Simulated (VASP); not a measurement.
# BaCd3Se4 (Cmmm) in VASP: relaxation of cell and atoms with PBE

Aim: the relaxation of cell and atoms of BaCd3Se4 with PBE.

Program: VASP 6.6.1. These are calculated values, not measurements. Logs are shortened: lines on timing, memory, paths and dates and some standing lists are left out, and cuts for length are marked.

## (1) The cell of the first run

Symmetry: Cmmm, No. 65, orthorhombic system. The conventional cell has a = 8.460 Å, b = 8.757 Å, c = 7.023 Å, α = 90.00°, β = 90.00°, γ = 90.00°. Ba (site symmetry mmm) has 2 Cd at 2.27 Å and 4 Se at 3.06 Å within 3.1 Å. Within 3.0 Å of Cd (site symmetry mm2) lie 1 Ba at 2.27 Å and 1 Cd at 2.47 Å. Cd (site symmetry mmm) has 4 Se at 1.80 Å within 2.4 Å. Within 2.4 Å of Se (site symmetry m) lie 1 Cd at 1.80 Å and 1 Se at 2.03 Å.

The cell was generated, and may not be a known phase.

## (2) Relaxation of cell and atoms, PBE

File INCAR:

```
PREC = Accurate
ENCUT = 600
EDIFF = 1E-6
ISMEAR = 0
SIGMA = 0.15
LREAL = False
LASPH = True
NELM = 80
ALGO = Normal
ISIF = 3
LWAVE = False
LCHARG = False
GGA = PE
IBRION = 2
NSW = 36
EDIFFG = -0.08
```

File KPOINTS:

```
regular mesh
0
Gamma
  2 2 2
```

File POSCAR:

```
BaCd3Se4
1.0
    4.2298544000     -4.3785687600      0.0000000000
    4.2298544000      4.3785687600      0.0000000000
    0.0000000000      0.0000000000      7.0226848500
Ba Cd Se
1 3 4
Direct
    0.0000000000      0.0000000000      0.0000000000
    0.0000000000      0.0000000000      0.6761132900
    0.0000000000      0.0000000000      0.3238867100
    0.5000000000      0.5000000000      0.0000000000
    0.6698454800      0.3301545200      0.1447341000
    0.3301545200      0.6698454800      0.1447341000
    0.3301545200      0.6698454800      0.8552659000
    0.6698454800      0.3301545200      0.8552659000
```

Potentials or basis: VASP PAW PBE potentials, release 64 (Ba_sv, Cd, Se).

Run with:

```sh
$ cat potpaw_PBE.64/Ba_sv/POTCAR potpaw_PBE.64/Cd/POTCAR potpaw_PBE.64/Se/POTCAR > POTCAR
$ mpirun -np 1 vasp_std > vasp.out
```

OUTCAR:

```text
PREC = Accurate
   ENCUT = 600
   EDIFF = 1E-6
   ISMEAR = 0
   LREAL = False
   LASPH = True
   NELM = 80
   ISIF = 3
   GGA = PE
   IBRION = 2
   NSW = 36
   EDIFFG = -0.08

 ion  position               nearest neighbor table
   1  0.000  0.000  0.000-   2 2.27   3 2.27   5 3.06   6 3.06   7 3.06   8 3.06   4 4.23   4 4.23

   2  0.000  0.000  0.676-   1 2.27   3 2.47   7 3.15   8 3.15
   3  0.000  0.000  0.324-   1 2.27   2 2.47   5 3.15   6 3.15
   4  0.500  0.500  0.000-   5 1.80   6 1.80   7 1.80   8 1.80   1 4.23   1 4.23
   5  0.670  0.330  0.145-   4 1.80   8 2.03   1 3.06   3 3.15
   6  0.330  0.670  0.145-   4 1.80   7 2.03   1 3.06   3 3.15
   7  0.330  0.670  0.855-   4 1.80   6 2.03   1 3.06   2 3.15
   8  0.670  0.330  0.855-   4 1.80   5 2.03   1 3.06   2 3.15

  LATTYP: Found a base centered orthorhombic cell.
 ALAT       =     8.4597088000
 B/A-ratio  =     1.0351582693
 C/A-ratio  =     0.8301331660

  Lattice vectors:

 A1 = (   4.2298544000,  -4.3785687600,   0.0000000000)
 A2 = (   4.2298544000,   4.3785687600,   0.0000000000)
 A3 = (   0.0000000000,   0.0000000000,   7.0226848500)

Analysis of symmetry for initial positions (statically):
=====================================================================
 Subroutine PRICEL returns:
 Original cell was already a primitive cell.

 Routine SETGRP: Setting up the symmetry group for a
 base centered orthorhombic supercell.

 Subroutine GETGRP returns: Found  8 space group operations
 (whereof  8 operations were pure point group operations)
 out of a pool of  8 trial point group operations.

The static configuration has the point symmetry D_2h.

Analysis of symmetry for dynamics (positions and initial velocities):
=====================================================================
 Subroutine PRICEL returns:
 Original cell was already a primitive cell.

 Routine SETGRP: Setting up the symmetry group for a
 base centered orthorhombic supercell.

 Subroutine GETGRP returns: Found  8 space group operations
 (whereof  8 operations were pure point group operations)
 out of a pool of  8 trial point group operations.

The dynamic configuration has the point symmetry D_2h.

 Subroutine INISYM returns: Found  8 space group operations
 (whereof  8 operations are pure point group operations),
 and found     1 'primitive' translations

----------------------------------------------------------------------------------------

                                     Primitive cell

[... 99 lines left out ...]
   EFERMI_NEDOS =   21; number of points for ismear=-14 and -15
   IALGO  =     38    algorithm
   IMIX   =      4    mixing-type and parameters
     AMIX     =   0.40;   BMIX     =  1.00
     AMIX_MAG =   1.60;   BMIX_MAG =  1.00
  volume/ion in A,a.u.               =      32.52       219.43
  Fermi-wavevector in a.u.,A,eV,Ry     =   1.056924  1.997297 15.198921  1.117089
  Thomas-Fermi vector in A             =   2.192178
   LORBIT       =      0    0 simple, 1 ext, 2 COOP (PROOUT), +10 PAW based schemes
   GGA     = PE    functional components
   LHFCALC =     F    Hartree Fock is set to
   AEXX    =    0.0000 exact exchange contribution
   IVDW    =     0    specifies the selected vdW correction
   LEPSILON=     F    determine dielectric tensor
   LRPA    =     F    only Hartree local field effects (RPA)
 conjugate gradient relaxation of ions
 non-spin polarized calculation
 Gauss-broadening in eV      SIGMA  =   0.15
  energy-cutoff  :      600.00
  volume of cell :      260.13
 maximum number of plane-waves:      8692
 NGX is ok and might be reduce to    50

--------------------------------------- Ionic step        1  -------------------------------------------

 number of electron      70.0000000 magnetization

 Free energy of the ion-electron system (eV)
  ---------------------------------------------------
  ext. energy  EPLUGINS =         0.00000000
  ---------------------------------------------------
  free energy    TOTEN  =        24.00250200 eV

  energy without entropy =       24.09056049  energy(sigma->0) =       24.04653124

------------------------ aborting loop because EDIFF is reached ----------------------------------------

  FORCE on cell =-STRESS in cart. coord.  units (eV):
  Direction    XX          YY          ZZ          XY          YZ          ZX
  --------------------------------------------------------------------------------------
  -------------------------------------------------------------------------------------
  Total        0.6915531    177.9903151    170.3841605      0.0000000      0.0000000      0.0000000
  in kB        4.2593700   1096.2666100   1049.4192673      0.0000000      0.0000000      0.0000000
  external PRESSURE =     716.6484158 kB  Pullay stress =       0.0000000 kB
[... 107 lines left out ...]
  FREE ENERGIE OF THE ION-ELECTRON SYSTEM (eV)
  ---------------------------------------------------
  free  energy   TOTEN  =       -14.6822003498 eV

  energy  without entropy=      -14.6091742220  energy(sigma->0) =      -14.64568729

 E-fermi :  -0.6742     XC(G=0):  -7.0158

 val. band max:       -0.6925653298   @ k =   0.5000   0.0000   0.5000
 cond. band min:      -0.6407893961   @ k =   0.0000   0.0000   0.5000
 fundamental gap:      0.0517759337
 Fermi energy:        -0.6742377920

 k-point     1 :       0.0000    0.0000    0.0000
  band No.  band energies     occupation
      1     -28.7015      2.00000
      2     -14.0049      2.00000
      3     -13.9724      2.00000
      4     -13.8526      2.00000
      5     -12.6701      2.00000
      6     -12.4712      2.00000
[... 259 lines left out ...]
     41       3.1457      0.00000
     42       3.2401      0.00000

[... ionic steps 4 to 27 ...]

--------------------------------------- Ionic step       28  -------------------------------------------

 number of electron      70.0000014 magnetization

------------------------ aborting loop because EDIFF is reached ----------------------------------------
[... 79 lines left out ...]
--------------------------------------- Ionic step       30  -------------------------------------------

 number of electron      70.0000014 magnetization

 Free energy of the ion-electron system (eV)
  ---------------------------------------------------
  ext. energy  EPLUGINS =         0.00000000
  ---------------------------------------------------
  free energy    TOTEN  =       -21.22276912 eV

  energy without entropy =      -21.20103005  energy(sigma->0) =      -21.21189959

 E-fermi :   0.9252     XC(G=0):  -8.3009

 val. band max:        0.8284069261   @ k =   0.5000   0.5000   0.5000
 cond. band min:       1.0476739414   @ k =   0.5000   0.0000   0.5000
 fundamental gap:      0.2192670153
 Fermi energy:         0.9251806103

 k-point     1 :       0.0000    0.0000    0.0000
  band No.  band energies     occupation
      1     -26.5536      2.00000
      2     -12.4218      2.00000
      3     -12.1006      2.00000
      4     -11.9574      2.00000
      5     -11.7541      2.00000
      6     -10.9189      2.00000
[... 294 lines left out ...]
  FREE ENERGIE OF THE ION-ELECTRON SYSTEM (eV)
  ---------------------------------------------------
  free  energy   TOTEN  =       -21.2227691187 eV

  energy  without entropy=      -21.2010300539  energy(sigma->0) =      -21.21189959

 reached required accuracy - stopping structural energy minimisation
```

OSZICAR:

```text
N       E                     dE             d eps       ncg     rms          rms(c)
DAV:   1     0.639999811221E+03    0.64000E+03   -0.35503E+04   504   0.166E+03
DAV:   2     0.672230877242E+02   -0.57278E+03   -0.56083E+03   578   0.371E+02
DAV:   3     0.216041549014E+02   -0.45619E+02   -0.45291E+02   624   0.101E+02
[... 387 lines left out ...]
DAV:   2    -0.212240947455E+02    0.10025E-02   -0.29215E-02   546   0.724E-01    0.207E-01
DAV:   3    -0.212231220610E+02    0.97268E-03   -0.11476E-03   574   0.163E-01    0.116E-01
DAV:   4    -0.212227724199E+02    0.34964E-03   -0.56194E-04   584   0.110E-01    0.330E-02
DAV:   5    -0.212227687475E+02    0.36725E-05   -0.57489E-05   574   0.381E-02    0.150E-02
DAV:   6    -0.212227691187E+02   -0.37119E-06   -0.25080E-06   536   0.662E-03
  30 F= -.21222769E+02 E0= -.21211900E+02  d E =-.257135E-02
```

CONTCAR:

```text
BaCd3Se4
   1.00000000000000
     3.1985344023670925   -4.1663258399671914    0.0000000000000000
     3.1985344023670925    4.1663258399671914    0.0000000000000000
     0.0000000000000000    0.0000000000000000   10.0346451217152399
  Ba              Cd              Se
     1     3     4
Direct
     0.0000000000000000    0.0000000000000000    0.0000000000000000
     0.0000000000000000    0.0000000000000000    0.6376536456493062
     0.0000000000000000    0.0000000000000000    0.3623463543506941
     0.5000000000000000    0.5000000000000000    0.0000000000000000
     0.7253921934416305    0.2746078065583694    0.2187433094660095
     0.2746078065583694    0.7253921934416305    0.2187433094660095
     0.2746078065583694    0.7253921934416305    0.7812566905339903
     0.7253921934416305    0.2746078065583694    0.7812566905339903

  0.00000000E+00  0.00000000E+00  0.00000000E+00
  0.00000000E+00  0.00000000E+00  0.00000000E+00
  0.00000000E+00  0.00000000E+00  0.00000000E+00
  0.00000000E+00  0.00000000E+00  0.00000000E+00
  0.00000000E+00  0.00000000E+00  0.00000000E+00
  0.00000000E+00  0.00000000E+00  0.00000000E+00
  0.00000000E+00  0.00000000E+00  0.00000000E+00
  0.00000000E+00  0.00000000E+00  0.00000000E+00
```

Run time: 65 min. Hardware: 1 thread of Intel Xeon 8259CL, shared host; peak memory 0.42 GiB.

Results:

- Free energy: -21.2228 eV
- Relaxed volume: 33.43 Å³/atom
- Relaxed cell: a = 5.253 Å, b = 5.253 Å, c = 10.035 Å, α = 90.00°, β = 90.00°, γ = 104.97°
- Space group after relaxing (to 0.1 Å): Cmmm (No. 65)
- Energy gained by relaxing: 5653.2 meV/atom
- Ionic steps: 30
- Pressure after relaxing: 0.1 GPa
- Largest force after relaxing: 0.032 eV/Å
- Band gap on the k mesh: zero (bands 35 and 36 overlap by 1.80 eV)

Forces in eV/Å, atoms in the order of the input:
```
Ba   0.000  0.000  0.000
Cd   0.000  0.000  0.020
Cd   0.000  0.000 -0.020
Cd   0.000  0.000  0.000
Se   0.000 -0.029  0.013
Se   0.000  0.029  0.013
Se   0.000  0.029 -0.013
Se   0.000 -0.029 -0.013
```

The path:
| step | energy change (eV) | largest force (eV/Å) | pressure (GPa) | volume (Å³) |
| --- | --- | --- | --- | --- |
| 1 | 0.0000 | 39.4820 | 71.66 | 260.13 |
| 2 | -5.4506 | 1.3748 | -16.51 | 1098.05 |
| 3 | -38.6847 | 1.7972 | -3.02 | 547.96 |
| 4 | -38.8350 | 1.7937 | -3.01 | 537.86 |
| 5 | -40.4365 | 2.6134 | -1.01 | 386.47 |
| 6 | -40.4368 | 2.6671 | -0.29 | 370.24 |
| 7 | -40.4441 | 2.6479 | -0.56 | 375.83 |
| 8 | -42.5806 | 0.4127 | -0.09 | 369.85 |
| 9 | -42.6707 | 1.0715 | 0.69 | 367.20 |
| 10 | -42.9981 | 0.4564 | -0.78 | 375.60 |
| 11 | -43.0820 | 0.1674 | -1.76 | 382.53 |
| 12 | -43.3939 | 0.1773 | -1.57 | 363.50 |
| 13 | -44.0146 | 0.8267 | -0.42 | 305.65 |
| 14 | -44.1571 | 0.6647 | -0.59 | 291.09 |
| 15 | -44.1621 | 0.6566 | -0.58 | 287.54 |
| 16 | -44.4078 | 0.7464 | -0.77 | 281.93 |
| 17 | -44.9974 | 0.5286 | -0.25 | 264.93 |
| 18 | -42.8731 | 7.0268 | 7.95 | 230.21 |
| 19 | -45.0065 | 0.4987 | 0.00 | 261.89 |
| 20 | -45.0171 | 0.3696 | 0.70 | 255.55 |
| 21 | -45.0287 | 0.4024 | 0.36 | 258.28 |
| 22 | -45.1138 | 0.3062 | 0.64 | 259.06 |
| 23 | -45.1236 | 0.2657 | 0.84 | 259.41 |
| 24 | -45.1728 | 0.2094 | -0.01 | 266.23 |
| 25 | -45.1799 | 0.2183 | -0.44 | 270.20 |
| 26 | -45.2015 | 0.1662 | -0.21 | 268.74 |
| 27 | -45.2141 | 0.1640 | 0.19 | 266.42 |
| 28 | -45.2227 | 0.0894 | -0.03 | 267.59 |
| 29 | -45.2227 | 0.0909 | -0.05 | 267.65 |
| 30 | -45.2253 | 0.0324 | 0.10 | 267.45 |

Final structure:
```cif
data_structure
_symmetry_space_group_name_H-M 'P 1'
_symmetry_Int_Tables_number 1
_cell_length_a 5.2525
_cell_length_b 5.2525
_cell_length_c 10.0346
_cell_angle_alpha 90.000
_cell_angle_beta 90.000
_cell_angle_gamma 104.972
_cell_volume 267.45
loop_
_atom_site_label
_atom_site_type_symbol
_atom_site_fract_x
_atom_site_fract_y
_atom_site_fract_z
_atom_site_occupancy
Ba1 Ba 0.00000 0.00000 0.00000 1
Cd1 Cd 0.00000 0.00000 0.63765 1
Cd2 Cd 0.00000 0.00000 0.36235 1
Cd3 Cd 0.50000 0.50000 0.00000 1
Se1 Se 0.72539 0.27461 0.21874 1
Se2 Se 0.27461 0.72539 0.21874 1
Se3 Se 0.27461 0.72539 0.78126 1
Se4 Se 0.72539 0.27461 0.78126 1
```

Caveat: the k points lie up to 0.62 Å⁻¹ apart in the final cell, too coarse for converged energies and pressures of a metal; a cell axis changed by over 15 % at a fixed basis, so the end point is rough; spin-orbit coupling is left out, which moves the levels of the heavy elements; the relaxation stopped at a loose force limit of 0.08 eV/Å, so its end isn't a converged minimum.

The gap in the log of VASP goes by the Fermi energy; the results here count the filled bands.